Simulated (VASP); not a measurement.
**Ga4As3P: relaxation of cell and atoms with PBE**

The system is Ga4As3P.

```xyz
8
Lattice="5.4190 0.0000 0.0000 0.0000 5.4190 0.0000 0.0000 0.0000 5.4190" Properties=species:S:1:pos:R:3 pbc="T T T"
P     0.0000    0.0000    0.0000
Ga    4.0642    4.0642    4.0642
Ga    1.3547    1.3547    4.0642
Ga    1.3547    4.0642    1.3547
Ga    4.0642    1.3547    1.3547
As    2.7095    2.7095    0.0000
As    2.7095    0.0000    2.7095
As    0.0000    2.7095    2.7095
```

```
Program                : VASP 6.6.1
Task                   : relaxation of cell and atoms
Functional             : PBE
Potentials or basis    : VASP PAW PBE potentials, release 64 (P, Ga_d, As)
Cutoff                 : 600 eV
k mesh                 : 4 × 4 × 4
Occupations            : fermi-dirac, width 0.02 eV
Spin                   : no spin polarisation
Dipole correction      : no
Further INCAR settings : ALGO = Normal; EDIFF = 1e-06; IBRION = 2; EDIFFG = -0.005; NSW = 80; ISIF = 3
```

```json
{"Relaxed volume": "23.00 Å³/atom", "Relaxed cell": "a = 5.687 Å, b = 5.687 Å, c = 5.687 Å, α = 90.00°, β = 90.00°, γ = 90.00°", "Space group after relaxing (to 0.1 Å)": "P-43m (No. 215)", "Energy gained by relaxing": "119.7 meV/atom", "Ionic steps": "14", "Pressure after relaxing": "0.0 GPa", "Band gap on the k mesh": "0.47 eV"}
```

Step by step:
| step | energy change (eV) | largest force (eV/Å) | pressure (GPa) | volume (Å³) |
| --- | --- | --- | --- | --- |
| 1 | 0.0000 | 0.7995 | 13.20 | 159.13 |
| 2 | -0.7218 | 0.0521 | -4.28 | 199.93 |
| 3 | -0.9478 | 0.2468 | -0.21 | 184.44 |
| 4 | -0.9475 | 0.2549 | 0.13 | 183.91 |
| 5 | -0.9554 | 0.1193 | 0.12 | 183.59 |
| 6 | -0.9573 | 0.0239 | 0.28 | 183.38 |
| 7 | -0.9574 | 0.0135 | 0.20 | 183.35 |
| 8 | -0.9574 | 0.0061 | 0.24 | 183.34 |
| 9 | -0.9575 | 0.0027 | -0.10 | 184.30 |
| 10 | -0.9577 | 0.0019 | 0.11 | 183.84 |
| 11 | -0.9577 | 0.0021 | -0.14 | 184.08 |
| 12 | -0.9577 | 0.0026 | 0.04 | 183.94 |
| 13 | -0.9577 | 0.0012 | -0.04 | 183.99 |
| 14 | -0.9577 | 0.0016 | -0.02 | 183.96 |

Final structure:
```yaml
crystal:
  lattice:
    - [5.68736, 0.00000, 0.00000]
    - [0.00000, 5.68736, 0.00000]
    - [0.00000, 0.00000, 5.68736]
  atoms:
    - { symbol: P, position: [0.00000, 0.00000, 0.00000] }
    - { symbol: Ga, position: [0.75470, 0.75470, 0.75470] }
    - { symbol: Ga, position: [0.24530, 0.24530, 0.75470] }
    - { symbol: Ga, position: [0.24530, 0.75470, 0.24530] }
    - { symbol: Ga, position: [0.75470, 0.24530, 0.24530] }
    - { symbol: As, position: [0.50000, 0.50000, 0.00000] }
    - { symbol: As, position: [0.50000, 0.00000, 0.50000] }
    - { symbol: As, position: [0.00000, 0.50000, 0.50000] }
```

Levels at points of the mesh, in eV from the valence-band top:
```tsv
k point	band 33	band 34	band 35	band 36	band 37	band 38	band 39	band 40
(0.00, 0.00, 0.00)	-2.48	0.00	0.00	0.00	0.47	1.45	1.45	1.69
(0.50, 0.00, 0.00)	-1.73	-1.73	-1.46	-1.46	1.93	2.14	3.21	3.23
(0.50, 0.50, 0.00)	-1.30	-1.30	-1.09	-0.94	2.51	2.68	2.84	2.84
(0.50, 0.50, 0.50)	-0.99	-0.99	-0.87	-0.87	1.01	1.01	1.01	1.04
```

Run time: 7.1 min on 1 thread of Intel(R) Xeon(R) 6975P-C (Granite Rapids) (shared host), peak memory 0.37 GiB.

Caveat: the volume moved by over 15 % at a fixed basis, so the end points are rough; semilocal functionals underestimate gaps, and a narrow one can read as zero.
